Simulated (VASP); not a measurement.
# Nb (Fd-3m) in VASP: a series of runs

Runs on Nb. Level: PBE. Tasks: electric field gradients.

Everything below comes from runs of VASP 6.6.1. Logs are shortened: lines on timing, memory, paths and dates and some standing lists are left out, and cuts for length are marked.

## Step 1: The cell of the first run

It takes space group Fd-3m (No. 227, cubic). Conventional cell: a = 5.971 Å, b = 5.971 Å, c = 5.971 Å, α = 90.00°, β = 90.00°, γ = 90.00°. Within 3.4 Å of Nb (site symmetry -43m) lie 4 Nb at 2.59 Å.

This isn't the form of Nb at room conditions, which is bcc.

## Step 2: Electric field gradients, PBE (26.61 Å³/atom)

Input file INCAR:

```
SYSTEM = Nb
  PREC = Accurate
  ENCUT = 400
  EDIFF = 1E-8
  ISMEAR = -1
  SIGMA = 0.08
  LREAL = .FALSE.
  LASPH = .TRUE.
  NELM = 120
  ALGO = Normal
  ISIF = 2
  LWAVE = .FALSE.
  LCHARG = .FALSE.
  GGA = PE
  LEFG = .TRUE.
  NBANDS = 20
  GGA_COMPAT = .FALSE.
```

Input file KPOINTS:

```
regular mesh
0
G
  11 11 11
  0 0 0
```

Input file POSCAR:

```
Nb
1.0
    0.0000000000      2.9855950671      2.9855950671
    2.9855950671      0.0000000000      2.9855950671
    2.9855950671      2.9855950671      0.0000000000
Nb
2
Direct
    0.0000000000      0.0000000000      0.0000000000
    0.2500000000      0.2500000000      0.2500000000
```

Potentials or basis: VASP PAW PBE potentials, release 64 (Nb_sv).

Command:

```console
$ cat potpaw_PBE.64/Nb_sv/POTCAR > POTCAR
$ mpirun -np 1 vasp_std > vasp.out
```

OUTCAR:

```text
SYSTEM = Nb
   PREC = Accurate
   ENCUT = 400
   EDIFF = 1E-8
   ISMEAR = -1
   LREAL = .FALSE.
   LASPH = .TRUE.
   NELM = 120
   ISIF = 2
   GGA = PE

 ion  position               nearest neighbor table
   1  0.000  0.000  0.000-   2 2.59   2 2.59   2 2.59   2 2.59
   2  0.250  0.250  0.250-   1 2.59   1 2.59   1 2.59   1 2.59

  LATTYP: Found a face centered cubic cell.
 ALAT       =     5.9711901342

  Lattice vectors:

 A1 = (   0.0000000000,   2.9855950671,   2.9855950671)
 A2 = (   2.9855950671,   0.0000000000,   2.9855950671)
 A3 = (   2.9855950671,   2.9855950671,   0.0000000000)

Analysis of symmetry for initial positions (statically):
=====================================================================
 Subroutine PRICEL returns:
 Original cell was already a primitive cell.

 Routine SETGRP: Setting up the symmetry group for a
 face centered cubic supercell.

 Subroutine GETGRP returns: Found 48 space group operations
 (whereof 24 operations were pure point group operations)
 out of a pool of 48 trial point group operations.

The static configuration has the point symmetry T_d .
 The point group associated with its full space group is O_h .

Analysis of symmetry for dynamics (positions and initial velocities):
=====================================================================
 Subroutine PRICEL returns:
 Original cell was already a primitive cell.

 Routine SETGRP: Setting up the symmetry group for a
 face centered cubic supercell.

 Subroutine GETGRP returns: Found 48 space group operations
 (whereof 24 operations were pure point group operations)
 out of a pool of 48 trial point group operations.

The dynamic configuration has the point symmetry T_d .
 The point group associated with its full space group is O_h .

 Subroutine INISYM returns: Found 48 space group operations
 (whereof 24 operations are pure point group operations),
 and found     1 'primitive' translations

----------------------------------------------------------------------------------------

                                     Primitive cell

  volume of cell :      53.2259

  direct lattice vectors                    reciprocal lattice vectors
     0.000000000  2.985595067  2.985595067    -0.167470802  0.167470802  0.167470802
     2.985595067  0.000000000  2.985595067     0.167470802 -0.167470802  0.167470802
     2.985595067  2.985595067  0.000000000     0.167470802  0.167470802 -0.167470802

  length of vectors
     4.222269036  4.222269036  4.222269036     0.290067938  0.290067938  0.290067938

  position of ions in fractional coordinates (direct lattice)
     0.000000000  0.000000000  0.000000000
     0.250000000  0.250000000  0.250000000

  ion indices of the primitive-cell ions
   primitive index   ion index
                 1           1
                 2           2

----------------------------------------------------------------------------------------

 KPOINTS: regular mesh

Automatic generation of k-mesh.
 Grid dimensions read from file:
 generate k-points for:   11   11   11

 Generating k-lattice:

  Cartesian coordinates                     Fractional coordinates (reciprocal lattice)
    -0.015224618  0.015224618  0.015224618     0.090909091  0.000000000  0.000000000
     0.015224618 -0.015224618  0.015224618     0.000000000  0.090909091  0.000000000
     0.015224618  0.015224618 -0.015224618     0.000000000  0.000000000  0.090909091

  Length of vectors
     0.026369813  0.026369813  0.026369813

  Shift w.r.t. Gamma in fractional coordinates (k-lattice)
     0.000000000  0.000000000  0.000000000

 Subroutine IBZKPT returns following result:
 ===========================================

 Found     56 irreducible k-points:

 Following reciprocal coordinates:
            Coordinates               Weight
  0.000000  0.000000  0.000000      1.000000
  0.090909  0.000000  0.000000      8.000000
  0.181818  0.000000  0.000000      8.000000
  0.272727  0.000000  0.000000      8.000000
  0.363636  0.000000  0.000000      8.000000
  0.454545  0.000000  0.000000      8.000000
[... 16 lines left out ...]
 -0.272727  0.181818  0.000000     24.000000
 -0.181818  0.181818  0.000000     12.000000
 [... further k-points ...]
   k-points           NKPTS =     56   k-points in BZ     NKDIM =     56   number of bands    NBANDS=     20
   number of dos      NEDOS =    301   number of ions     NIONS =      2
   total plane-waves  NPLWV =  21952
   dimension x,y,z NGX =    28 NGY =   28 NGZ =   28
   dimension x,y,z NGXF=    56 NGYF=   56 NGZF=   56
   ions per type =               2
   NGX,Y,Z   is equivalent  to a cutoff of  11.02, 11.02, 11.02 a.u.
   NGXF,Y,Z  is equivalent  to a cutoff of  22.05, 22.05, 22.05 a.u.
 SYSTEM =  Nb
   PREC   = accura    normal or accurate (medium, high low for compatibility)
   ISTART =      0    job   : 0-new  1-cont  2-samecut
   ICHARG =      2    charge: 1-file 2-atom 10-const
   ISPIN  =      1    spin polarized calculation?
   LNONCOLLINEAR =      F non collinear calculations
   LSORBIT =      F    spin-orbit coupling
   LASPH  =      T    aspherical Exc in radial PAW
   ENCUT  =  400.0 eV  29.40 Ry    5.42 a.u.   6.89  6.89  6.89*2*pi/ulx,y,z
   NELM   =    120;   NELMIN=  2; NELMDL= -5     # of ELM steps
   EDIFF  = 0.1E-07   stopping-criterion for ELM
   LREAL  =      F    real-space projection
   EDIFFG = 0.1E-06   stopping-criterion for IOM
   NSW    =      0    number of steps for IOM
   IBRION =     -1    ionic relax: 0-MD 1-quasi-New 2-CG
   NFREE  =      0    steps in history (QN), initial steepest desc. (CG)
   ISIF   =      2    stress and relaxation
   ISYM   =      2    0-nonsym 1-usesym 2-fastsym
   POTIM  = 0.5000    time-step for ionic-motion
   TEBEG  =    0.0;   TEEND  =   0.0 temperature during run
   PSTRESS=    0.0 pullay stress
   NELECT =      26.0000    total number of electrons
   NUPDOWN=      -1.0000    fix difference up-down
   EMIN   =  10.00;   EMAX   =-10.00  energy-range for DOS
   EFERMI =   0.00;   METHOD = LEGACY
   ISMEAR =    -1;   SIGMA  =   0.08  broadening in eV -4-tet -1-fermi 0-gaus
   EFERMI_NEDOS =   21; number of points for ismear=-14 and -15
   IALGO  =     38    algorithm
   IMIX   =      4    mixing-type and parameters
     AMIX     =   0.40;   BMIX     =  1.00
     AMIX_MAG =   1.60;   BMIX_MAG =  1.00
  volume/ion in A,a.u.               =      26.61       179.59
  Fermi-wavevector in a.u.,A,eV,Ry     =   1.289313  2.436448 22.617347  1.662328
  Thomas-Fermi vector in A             =   2.421213
   LORBIT       =      0    0 simple, 1 ext, 2 COOP (PROOUT), +10 PAW based schemes
   GGA     = PE    functional components
   LHFCALC =     F    Hartree Fock is set to
   AEXX    =    0.0000 exact exchange contribution
   IVDW    =     0    specifies the selected vdW correction
   LEPSILON=     F    determine dielectric tensor
   LRPA    =     F    only Hartree local field effects (RPA)
 non-spin polarized calculation
  energy-cutoff  :      400.00
  volume of cell :       53.23
 maximum number of plane-waves:       977
   NGX = 13   NGY = 13   NGZ = 13

 number of electron      26.0000005 magnetization

 Free energy of the ion-electron system (eV)
  ---------------------------------------------------
  ext. energy  EPLUGINS =         0.00000000
  ---------------------------------------------------
  free energy    TOTEN  =       -15.36572542 eV

  energy without entropy =      -15.28686081  energy(sigma->0) =      -15.32629311

 E-fermi :   6.3889     XC(G=0): -10.1804

 val. band max:        6.3886434724   @ k =  -0.4545   0.1818   0.0000
 cond. band min:       6.3904683694   @ k =   0.4545   0.3636   0.0909
 fundamental gap:      0.0018248970
 Fermi energy:         6.3888596727

 k-point     1 :       0.0000    0.0000    0.0000
  band No.  band energies     occupation
      1     -48.0993      2.00000
      2     -47.4852      2.00000
      3     -24.4794      2.00000
      4     -24.4794      2.00000
      5     -24.4794      2.00000
      6     -23.4450      2.00000
[... 12 lines left out ...]
     19      11.4430      0.00000
     20      16.7918      0.00000

 k-point     2 :       0.0909    0.0000    0.0000
  band No.  band energies     occupation
      1     -48.0904      2.00000
      2     -47.4948      2.00000
      3     -24.4901      2.00000
      4     -24.4901      2.00000
      5     -24.4789      2.00000
      6     -23.4458      2.00000
[... 12 lines left out ...]
     19      11.4205      0.00000
     20      16.2611      0.00000
[... 465 lines left out ...]
      3     -24.6766      2.00000
      4     -24.5844      2.00000
      5     -24.3598      2.00000
      6     -23.5623      2.00000
[... 12 lines left out ...]
     19      11.5840      0.00000
     20      13.1443      0.00000

 k-point    24 :      -0.1818    0.1818    0.0000
  band No.  band energies     occupation
      1     -48.0120      2.00000
      2     -47.5776      2.00000
      3     -24.6302      2.00000
      4     -24.5503      2.00000
      5     -24.4051      2.00000
      6     -23.5186      2.00000
[... 12 lines left out ...]
     19      11.6483      0.00000
     20      14.8042      0.00000

 [... further k-points ...]
[... 5 lines left out ...]
  --------------------------------------------------------------------------------------
  -------------------------------------------------------------------------------------
  Total       -0.7785255     -0.7785255     -0.7785255      0.0000000      0.0000000     -0.0000000
  in kB      -23.4347713    -23.4347713    -23.4347713      0.0000000      0.0000000     -0.0000000
  external PRESSURE =     -23.4347713 kB  Pullay stress =       0.0000000 kB

 VOLUME and BASIS-vectors are now :
 -----------------------------------------------------------------------------
  energy-cutoff  :      400.00
  volume of cell :       53.23
      direct lattice vectors                 reciprocal lattice vectors
     0.000000000  2.985595067  2.985595067    -0.167470802  0.167470802  0.167470802
     2.985595067  0.000000000  2.985595067     0.167470802 -0.167470802  0.167470802
     2.985595067  2.985595067  0.000000000     0.167470802  0.167470802 -0.167470802

 POSITION                                       TOTAL-FORCE (eV/Angst)
 -----------------------------------------------------------------------------------
      0.00000      0.00000      0.00000        -0.000000     -0.000000     -0.000000
      1.49280      1.49280      1.49280         0.000000      0.000000      0.000000
 -----------------------------------------------------------------------------------
    total drift:                                0.000000      0.000000      0.000000

  FREE ENERGIE OF THE ION-ELECTRON SYSTEM (eV)
  ---------------------------------------------------
  free  energy   TOTEN  =       -15.3657254221 eV

  energy  without entropy=      -15.2868608068  energy(sigma->0) =      -15.32629311

 Electric field gradients (V/A^2)
---------------------------------------------------------------------
 ion       V_xx      V_yy      V_zz      V_xy      V_xz      V_yz
---------------------------------------------------------------------
   1      -0.000    -0.000    -0.000     0.000     0.000     0.000
   2      -0.000    -0.000    -0.000     0.000     0.000     0.000
---------------------------------------------------------------------

 Electric field gradients after diagonalization (V/A^2)
 (convention: |V_zz| > |V_xx| > |V_yy|)
----------------------------------------------------------------------
 ion       V_xx      V_yy      V_zz     asymmetry (V_yy - V_xx)/ V_zz
----------------------------------------------------------------------
   1      -0.000    -0.000     0.000       0.000
   2      -0.000    -0.000     0.000       0.000
----------------------------------------------------------------------

           NMR quadrupolar parameters

 Cq : quadrupolar parameter    Cq=e*Q*V_zz/h
 eta: asymmetry parameters     (V_yy - V_xx)/ V_zz
 Q  : nuclear electric quadrupole moment in mb (millibarn)
----------------------------------------------------------------------
 ion       Cq(MHz)       eta       Q (mb)
----------------------------------------------------------------------
   1       0.000       0.000       1.000
   2       0.000       0.000       1.000
----------------------------------------------------------------------
```

Run time: 49 s. Hardware: 1 thread of Intel Xeon (Emerald Rapids), shared host; peak memory 0.17 GiB.

Results:

* Free energy: -15.3657 eV
* Pressure: -2.3 GPa
* Band gap on the k mesh: zero (bands 13 and 14 overlap by 0.95 eV)
* Largest electric field gradient by atom: under 0.05 V/Å² on every atom

Levels at points of the mesh, in eV from the Fermi level:
```
           k point  band 11  band 12  band 13  band 14  band 15  band 16
(0.00, 0.00, 0.00)    -1.34    -0.51    -0.51    -0.51     1.85     1.85
```

## Step 3: Electric field gradients, PBE (27.39 Å³/atom)

This run uses another cell than the first one, of 27.39 Å³/atom.

Input file INCAR:

```
SYSTEM = Nb
PREC = Accurate ; ENCUT = 400
EDIFF = 1E-8 ; ISMEAR = -1
SIGMA = 0.08 ; LREAL = .False.
LASPH = .True. ; NELM = 120
ALGO = Normal ; ISIF = 2
LWAVE = .False. ; LCHARG = .False.
GGA = PE ; LEFG = .True.
NBANDS = 20 ; GGA_COMPAT = .False.
```

Input file KPOINTS:

```
regular mesh
0
Gamma
  11 11 11
  0 0 0
```

Input file POSCAR:

```
Nb
1.0
    0.0000000000      3.0143044732      3.0143044732
    3.0143044732      0.0000000000      3.0143044732
    3.0143044732      3.0143044732      0.0000000000
Nb
2
Direct
    0.0000000000      0.0000000000      0.0000000000
    0.2500000000      0.2500000000      0.2500000000
```

Potentials or basis: VASP PAW PBE potentials, release 64 (Nb_sv).

Command:

```console
$ cat potpaw_PBE.64/Nb_sv/POTCAR > POTCAR
$ mpirun -np 1 vasp_std > vasp.out
```

OUTCAR:

```text
SYSTEM = Nb
   PREC = Accurate
   ENCUT = 400
   EDIFF = 1E-8
   ISMEAR = -1
   LREAL = .False.
   LASPH = .True.
   NELM = 120
   ISIF = 2
   GGA = PE

 ion  position               nearest neighbor table
   1  0.000  0.000  0.000-   2 2.61   2 2.61   2 2.61   2 2.61
   2  0.250  0.250  0.250-   1 2.61   1 2.61   1 2.61   1 2.61

  LATTYP: Found a face centered cubic cell.
 ALAT       =     6.0286089464

  Lattice vectors:

 A1 = (   0.0000000000,   3.0143044732,   3.0143044732)
 A2 = (   3.0143044732,   0.0000000000,   3.0143044732)
 A3 = (   3.0143044732,   3.0143044732,   0.0000000000)

Analysis of symmetry for initial positions (statically):
=====================================================================
 Subroutine PRICEL returns:
 Original cell was already a primitive cell.

 Routine SETGRP: Setting up the symmetry group for a
 face centered cubic supercell.

 Subroutine GETGRP returns: Found 48 space group operations
 (whereof 24 operations were pure point group operations)
 out of a pool of 48 trial point group operations.

The static configuration has the point symmetry T_d .
 The point group associated with its full space group is O_h .

Analysis of symmetry for dynamics (positions and initial velocities):
=====================================================================
 Subroutine PRICEL returns:
 Original cell was already a primitive cell.

 Routine SETGRP: Setting up the symmetry group for a
 face centered cubic supercell.

 Subroutine GETGRP returns: Found 48 space group operations
 (whereof 24 operations were pure point group operations)
 out of a pool of 48 trial point group operations.

The dynamic configuration has the point symmetry T_d .
[... 149 lines left out ...]
 val. band max:        6.0994178080   @ k =  -0.4545   0.1818   0.0909
 cond. band min:       6.1213096958   @ k =   0.1818   0.0909   0.0000
 fundamental gap:      0.0218918878
 Fermi energy:         6.1003091147

 k-point     1 :       0.0000    0.0000    0.0000
  band No.  band energies     occupation
      1     -48.3816      2.00000
      2     -47.8253      2.00000
      3     -24.7417      2.00000
      4     -24.7417      2.00000
      5     -24.7417      2.00000
      6     -23.7796      2.00000
[... 541 lines left out ...]
     19      11.2007      0.00000
     20      14.2615      0.00000

 [... further k-points ...]
[... 5 lines left out ...]
  --------------------------------------------------------------------------------------
  -------------------------------------------------------------------------------------
  Total       -1.3375789     -1.3375789     -1.3375789      0.0000000      0.0000000     -0.0000000
  in kB      -39.1235855    -39.1235855    -39.1235855      0.0000000      0.0000000     -0.0000000
  external PRESSURE =     -39.1235855 kB  Pullay stress =       0.0000000 kB

 VOLUME and BASIS-vectors are now :
 -----------------------------------------------------------------------------
  energy-cutoff  :      400.00
  volume of cell :       54.78
      direct lattice vectors                 reciprocal lattice vectors
     0.000000000  3.014304473  3.014304473    -0.165875745  0.165875745  0.165875745
     3.014304473  0.000000000  3.014304473     0.165875745 -0.165875745  0.165875745
     3.014304473  3.014304473  0.000000000     0.165875745  0.165875745 -0.165875745

 POSITION                                       TOTAL-FORCE (eV/Angst)
 -----------------------------------------------------------------------------------
      0.00000      0.00000      0.00000         0.000000      0.000000      0.000000
      1.50715      1.50715      1.50715        -0.000000     -0.000000     -0.000000
 -----------------------------------------------------------------------------------
    total drift:                                0.000000      0.000000      0.000000

  FREE ENERGIE OF THE ION-ELECTRON SYSTEM (eV)
  ---------------------------------------------------
  free  energy   TOTEN  =       -15.3420978839 eV

  energy  without entropy=      -15.2591117024  energy(sigma->0) =      -15.30060479

 Electric field gradients (V/A^2)
---------------------------------------------------------------------
 ion       V_xx      V_yy      V_zz      V_xy      V_xz      V_yz
---------------------------------------------------------------------
   1      -0.000     0.000     0.000    -0.000    -0.000    -0.000
   2      -0.000     0.000     0.000    -0.000    -0.000    -0.000
---------------------------------------------------------------------

 Electric field gradients after diagonalization (V/A^2)
 (convention: |V_zz| > |V_xx| > |V_yy|)
----------------------------------------------------------------------
 ion       V_xx      V_yy      V_zz     asymmetry (V_yy - V_xx)/ V_zz
----------------------------------------------------------------------
   1       0.000     0.000    -0.000       0.000
   2       0.000     0.000    -0.000       0.000
----------------------------------------------------------------------

           NMR quadrupolar parameters

 Cq : quadrupolar parameter    Cq=e*Q*V_zz/h
 eta: asymmetry parameters     (V_yy - V_xx)/ V_zz
 Q  : nuclear electric quadrupole moment in mb (millibarn)
----------------------------------------------------------------------
 ion       Cq(MHz)       eta       Q (mb)
----------------------------------------------------------------------
   1      -0.000       0.000       1.000
   2      -0.000       0.000       1.000
----------------------------------------------------------------------
```

Run time: 32 s. Hardware: 1 thread of Intel Xeon 8481C, shared host; peak memory 0.17 GiB.

Results:

* Free energy: -15.3421 eV
* Pressure: -3.9 GPa
* Band gap on the k mesh: zero (bands 13 and 14 overlap by 0.89 eV)
* Largest electric field gradient by atom: under 0.05 V/Å² on every atom

Caveat: the cell stands under tension.

The gap in the log of VASP goes by the Fermi energy; the results here count the filled bands.